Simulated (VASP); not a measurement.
# GaP (F-43m) in VASP: single point with HSE06

Aim: the single point of GaP with HSE06.

Program: VASP 6.6.1. These are calculated values, not measurements. Logs are shortened: lines on timing, memory, paths and dates and some standing lists are left out, and cuts for length are marked.

## (1) The cell of the first run

Symmetry: F-43m, No. 216, cubic system. The conventional cell has a = 5.451 Å, b = 5.451 Å, c = 5.451 Å, α = 90.00°, β = 90.00°, γ = 90.00°. Ga (site symmetry -43m) has 4 P at 2.36 Å within 3.1 Å. P (site symmetry -43m) has 4 Ga at 2.36 Å within 3.1 Å.

## (2) Single point, HSE06

Input file POSCAR:

```
GaP
1.0
    0.0000000000      2.7253000000      2.7253000000
    2.7253000000      0.0000000000      2.7253000000
    2.7253000000      2.7253000000      0.0000000000
Ga P
1 1
Direct
    0.0000000000      0.0000000000      0.0000000000
    0.2500000000      0.2500000000      0.2500000000
```

Input file INCAR.step1:

```
PREC     = Accurate       # precision mode
ENCUT    = 520            # plane-wave cutoff, eV
EDIFF    = 1E-5           # SCF threshold, eV
ISMEAR   = 0              # smearing method
SIGMA    = 0.01           # smearing width, eV
LREAL    = False          # projectors in reciprocal space
LASPH    = True           # aspherical terms in the spheres
NELM     = 60             # most SCF steps
ALGO     = Normal         # electronic algorithm
ISIF     = 2              # what is computed and relaxed
LWAVE    = True           # write WAVECAR
NBANDS   = 16             # bands
GGA      = PE             # functional
KPAR     = 4
```

Input file INCAR.step2:

```
PREC     = Accurate       # precision mode
ENCUT    = 520            # plane-wave cutoff, eV
EDIFF    = 1E-7           # SCF threshold, eV
ISMEAR   = 0              # smearing method
SIGMA    = 0.01           # smearing width, eV
LREAL    = False          # projectors in reciprocal space
LASPH    = True           # aspherical terms in the spheres
NELM     = 60             # most SCF steps
ALGO     = Normal         # electronic algorithm
ISIF     = 2              # what is computed and relaxed
LWAVE    = False          # write WAVECAR
LCHARG   = True           # write CHGCAR
GGA      = PE             # functional
LHFCALC  = True           # exact exchange
HFSCREEN = 0.2079         # screening, 1/A
PRECFOCK = Normal       
LVHAR    = True         
NBANDS   = 16             # bands
ISTART   = 1            
KPAR     = 4
```

Input file KPOINTS:

```
regular mesh
0
Gamma
  8 8 8
```

Potentials or basis: VASP PAW PBE potentials, release 64 (Ga_d, P).

Run with:

```console
$ cat potpaw_PBE.64/Ga_d/POTCAR potpaw_PBE.64/P/POTCAR > POTCAR
$ cp INCAR.step1 INCAR
$ mpirun -np 4 vasp_std > vasp.out
$ cp INCAR.step2 INCAR
$ mpirun -np 4 vasp_std > vasp.out
```

OUTCAR:

```text
PREC = Accurate
   ENCUT = 520
   EDIFF = 1E-7
   ISMEAR = 0
   LREAL = False
   LASPH = True
   NELM = 60
   ISIF = 2
   GGA = PE
   LHFCALC = True
   HFSCREEN = 0.2079
   PRECFOCK = Normal
   ISTART = 1

 ion  position               nearest neighbor table
   1  0.000  0.000  0.000-   2 2.36   2 2.36   2 2.36   2 2.36
   2  0.250  0.250  0.250-   1 2.36   1 2.36   1 2.36   1 2.36

  LATTYP: Found a face centered cubic cell.
 ALAT       =     5.4506000000

  Lattice vectors:

 A1 = (   0.0000000000,   2.7253000000,   2.7253000000)
 A2 = (   2.7253000000,   0.0000000000,   2.7253000000)
 A3 = (   2.7253000000,   2.7253000000,   0.0000000000)

Analysis of symmetry for initial positions (statically):
=====================================================================
 Subroutine PRICEL returns:
 Original cell was already a primitive cell.

 Routine SETGRP: Setting up the symmetry group for a
 face centered cubic supercell.

 Subroutine GETGRP returns: Found 24 space group operations
 (whereof 24 operations were pure point group operations)
 out of a pool of 48 trial point group operations.

The static configuration has the point symmetry T_d .

Analysis of symmetry for dynamics (positions and initial velocities):
=====================================================================
 Subroutine PRICEL returns:
 Original cell was already a primitive cell.

 Routine SETGRP: Setting up the symmetry group for a
 face centered cubic supercell.

 Subroutine GETGRP returns: Found 24 space group operations
 (whereof 24 operations were pure point group operations)
 out of a pool of 48 trial point group operations.

The dynamic configuration has the point symmetry T_d .

 Subroutine INISYM returns: Found 24 space group operations
 (whereof 24 operations are pure point group operations),
 and found     1 'primitive' translations

----------------------------------------------------------------------------------------

                                     Primitive cell

  volume of cell :      40.4830

  direct lattice vectors                    reciprocal lattice vectors
     0.000000000  2.725300000  2.725300000    -0.183466040  0.183466040  0.183466040
     2.725300000  0.000000000  2.725300000     0.183466040 -0.183466040  0.183466040
     2.725300000  2.725300000  0.000000000     0.183466040  0.183466040 -0.183466040

  length of vectors
     3.854156222  3.854156222  3.854156222     0.317772503  0.317772503  0.317772503

  position of ions in fractional coordinates (direct lattice)
     0.000000000  0.000000000  0.000000000
     0.250000000  0.250000000  0.250000000

  ion indices of the primitive-cell ions
   primitive index   ion index
                 1           1
                 2           2

----------------------------------------------------------------------------------------

 KPOINTS: regular mesh

Automatic generation of k-mesh.
 Grid dimensions read from file:
 generate k-points for:    8    8    8

 Generating k-lattice:

  Cartesian coordinates                     Fractional coordinates (reciprocal lattice)
    -0.022933255  0.022933255  0.022933255     0.125000000  0.000000000  0.000000000
     0.022933255 -0.022933255  0.022933255     0.000000000  0.125000000  0.000000000
     0.022933255  0.022933255 -0.022933255     0.000000000  0.000000000  0.125000000

  Length of vectors
     0.039721563  0.039721563  0.039721563

  Shift w.r.t. Gamma in fractional coordinates (k-lattice)
     0.000000000  0.000000000  0.000000000

 Subroutine IBZKPT returns following result:
 ===========================================

 Found     29 irreducible k-points:

 Following reciprocal coordinates:
            Coordinates               Weight
  0.000000  0.000000  0.000000      1.000000
  0.125000  0.000000  0.000000      8.000000
  0.250000  0.000000  0.000000      8.000000
  0.375000  0.000000  0.000000      8.000000
  0.500000  0.000000  0.000000      4.000000
  0.125000  0.125000  0.000000      6.000000
[... 16 lines left out ...]
  0.500000  0.250000  0.125000     48.000000
 -0.375000  0.250000  0.125000     24.000000
 [... further k-points ...]
   k-points           NKPTS =     29   k-points in BZ     NKDIM =    512   number of bands    NBANDS=     16
   number of dos      NEDOS =    301   number of ions     NIONS =      2
   total plane-waves  NPLWV =  27000
   dimension x,y,z NGX =    30 NGY =   30 NGZ =   30
   dimension x,y,z NGXF=    60 NGYF=   60 NGZF=   60
   ions per type =               1   1
   NGX,Y,Z   is equivalent  to a cutoff of  12.94, 12.94, 12.94 a.u.
   NGXF,Y,Z  is equivalent  to a cutoff of  25.88, 25.88, 25.88 a.u.
 SYSTEM =  unknown system
   PREC   = accura    normal or accurate (medium, high low for compatibility)
   ISTART =      1    job   : 0-new  1-cont  2-samecut
   ICHARG =      0    charge: 1-file 2-atom 10-const
   ISPIN  =      1    spin polarized calculation?
   LNONCOLLINEAR =      F non collinear calculations
   LSORBIT =      F    spin-orbit coupling
   LASPH  =      T    aspherical Exc in radial PAW
   ENCUT  =  520.0 eV  38.22 Ry    6.18 a.u.   7.17  7.17  7.17*2*pi/ulx,y,z
   NELM   =     60;   NELMIN=  2; NELMDL=  0     # of ELM steps
   EDIFF  = 0.1E-06   stopping-criterion for ELM
   LREAL  =      F    real-space projection
   EDIFFG = 0.1E-05   stopping-criterion for IOM
   NSW    =      0    number of steps for IOM
   IBRION =     -1    ionic relax: 0-MD 1-quasi-New 2-CG
   NFREE  =      0    steps in history (QN), initial steepest desc. (CG)
   ISIF   =      2    stress and relaxation
   ISYM   =      3    0-nonsym 1-usesym 2-fastsym
   POTIM  = 0.5000    time-step for ionic-motion
   TEBEG  =    0.0;   TEEND  =   0.0 temperature during run
   PSTRESS=    0.0 pullay stress
   NELECT =      18.0000    total number of electrons
   NUPDOWN=      -1.0000    fix difference up-down
   EMIN   =  10.00;   EMAX   =-10.00  energy-range for DOS
   EFERMI =   0.00;   METHOD = LEGACY
   ISMEAR =     0;   SIGMA  =   0.01  broadening in eV -4-tet -1-fermi 0-gaus
   EFERMI_NEDOS =   21; number of points for ismear=-14 and -15
   IALGO  =     38    algorithm
   IMIX   =      1    mixing-type and parameters
     AMIX     =   0.40;   BMIX     =  1.00
     AMIX_MAG =   1.60;   BMIX_MAG =  1.00
  volume/ion in A,a.u.               =      20.24       136.60
  Fermi-wavevector in a.u.,A,eV,Ry     =   1.249515  2.361240 21.242597  1.561287
  Thomas-Fermi vector in A             =   2.383552
   LORBIT       =      0    0 simple, 1 ext, 2 COOP (PROOUT), +10 PAW based schemes
   GGA     = PE    functional components
   LHFCALC =     T    Hartree Fock is set to
   PRECFOCK=normal    Normal, Fast or Accurate (Low or Medium for compatibility)
   ENCUT4O =  -1.0   cutoff for four orbital integrals eV
   NKREDX  =     1    reduce k-point grid by
   NKREDY  =     1    reduce k-point grid by
   NKREDZ  =     1    reduce k-point grid by
   AEXX    =    0.2500 exact exchange contribution
   HFSCREEN=    0.2079 screening length (either q_TF or 0.3 A-1)
   HFSCREENC=   0.2079 screening length for correlation (either q_TF or 0.3 A-1)
   ENCUTFOCK=  -1.0 apply spherical cutoff to Coloumb kernel
   IVDW    =     0    specifies the selected vdW correction
   LEPSILON=     F    determine dielectric tensor
   LRPA    =     F    only Hartree local field effects (RPA)
 non-spin polarized calculation
 Gauss-broadening in eV      SIGMA  =   0.01
  energy-cutoff  :      520.00
  volume of cell :       40.48
 maximum number of plane-waves:      1106
 NGX is ok and might be reduce to    30

 number of electron      17.9999989 magnetization

 Free energy of the ion-electron system (eV)
  ---------------------------------------------------
  ext. energy  EPLUGINS =         0.00000000
  ---------------------------------------------------
  free energy    TOTEN  =       -10.79083798 eV

  energy without entropy =      -10.79083798  energy(sigma->0) =      -10.79083798

 E-fermi :   4.3273     XC(G=0):  -8.1583

 val. band max:        4.2134314393   @ k =   0.0000   0.0000   0.0000
 cond. band min:       6.5037755076   @ k =   0.5000   0.5000   0.0000
 fundamental gap:      2.2903440683
 Fermi energy:         4.3272889156

 k-point     1 :       0.0000    0.0000    0.0000
  band No.  band energies     occupation
      1     -12.8387      2.00000
      2     -12.8387      2.00000
      3     -12.8387      2.00000
      4     -12.7377      2.00000
      5     -12.7377      2.00000
      6      -9.5697      2.00000
[... 8 lines left out ...]
     15      15.1151      0.00000
     16      15.1151      0.00000

 k-point     2 :       0.1250    0.0000    0.0000
  band No.  band energies     occupation
      1     -12.8475      2.00000
      2     -12.8344      2.00000
      3     -12.8344      2.00000
      4     -12.7378      2.00000
      5     -12.7378      2.00000
      6      -9.3532      2.00000
[... 8 lines left out ...]
     15      14.4254      0.00000
     16      15.0163      0.00000

 k-point     3 :       0.2500    0.0000    0.0000
  band No.  band energies     occupation
      1     -12.8682      2.00000
      2     -12.8251      2.00000
      3     -12.8251      2.00000
      4     -12.7369      2.00000
      5     -12.7369      2.00000
      6      -8.7355      2.00000
[... 8 lines left out ...]
     15      14.2378      0.00000
     16      15.1534      0.00000

 k-point     4 :       0.3750    0.0000    0.0000
  band No.  band energies     occupation
      1     -12.8881      2.00000
      2     -12.8176      2.00000
      3     -12.8176      2.00000
      4     -12.7340      2.00000
      5     -12.7340      2.00000
      6      -7.8706      2.00000
[... 8 lines left out ...]
     15      15.5530      0.00000
     16      15.5530      0.00000
[... 324 lines left out ...]
 k-point    22 :       0.3750    0.2500    0.1250
  band No.  band energies     occupation
      1     -12.8875      2.00000
      2     -12.8140      2.00000
      3     -12.8105      2.00000
      4     -12.7472      2.00000
      5     -12.7300      2.00000
      6      -8.2055      2.00000
[... 8 lines left out ...]
     15      16.5817      0.00000
     16      17.8975      0.00000

 k-point    23 :       0.5000    0.2500    0.1250
  band No.  band energies     occupation
      1     -12.8988      2.00000
      2     -12.8103      2.00000
      3     -12.8019      2.00000
      4     -12.7457      2.00000
      5     -12.7303      2.00000
      6      -7.3894      2.00000
[... 8 lines left out ...]
     15      17.0222      0.00000
     16      18.2779      0.00000

 k-point    24 :      -0.3750    0.2500    0.1250
  band No.  band energies     occupation
      1     -12.9029      2.00000
      2     -12.8096      2.00000
      3     -12.7988      2.00000
      4     -12.7429      2.00000
      5     -12.7318      2.00000
      6      -6.9010      2.00000
[... 8 lines left out ...]
     15      17.3808      0.00000
     16      18.0609      0.00000

 [... further k-points ...]

------------------------ aborting loop because EDIFF is reached ----------------------------------------

  FORCE on cell =-STRESS in cart. coord.  units (eV):
  Direction    XX          YY          ZZ          XY          YZ          ZX
  --------------------------------------------------------------------------------------
  -------------------------------------------------------------------------------------
  Total        0.1280030      0.1280030      0.1280030      0.0000000      0.0000000      0.0000000
  in kB        5.0659145      5.0659145      5.0659145      0.0000000      0.0000000      0.0000000
  external PRESSURE =       5.0659145 kB  Pullay stress =       0.0000000 kB

 VOLUME and BASIS-vectors are now :
 -----------------------------------------------------------------------------
  energy-cutoff  :      520.00
  volume of cell :       40.48
      direct lattice vectors                 reciprocal lattice vectors
     0.000000000  2.725300000  2.725300000    -0.183466040  0.183466040  0.183466040
     2.725300000  0.000000000  2.725300000     0.183466040 -0.183466040  0.183466040
     2.725300000  2.725300000  0.000000000     0.183466040  0.183466040 -0.183466040

 POSITION                                       TOTAL-FORCE (eV/Angst)
 -----------------------------------------------------------------------------------
      0.00000      0.00000      0.00000         0.000000      0.000000      0.000000
      1.36265      1.36265      1.36265        -0.000000     -0.000000     -0.000000
 -----------------------------------------------------------------------------------
    total drift:                               -0.000001     -0.000006     -0.000002

  FREE ENERGIE OF THE ION-ELECTRON SYSTEM (eV)
  ---------------------------------------------------
  free  energy   TOTEN  =       -10.7908379833 eV

  energy  without entropy=      -10.7908379833  energy(sigma->0) =      -10.79083798
```

It took 58 min on 4 MPI ranks of AMD EPYC 7R13 (Zen 3), shared host; peak memory 0.29 GiB.

Results:

- Free energy: -10.7908 eV
- Pressure: 0.5 GPa
- Band gap on the k mesh: 2.29 eV (least direct gap 2.79 eV)

Caveat: the PAW data sets were made with another functional, which shifts forces and pressure a little. A k mesh can miss the band edges.
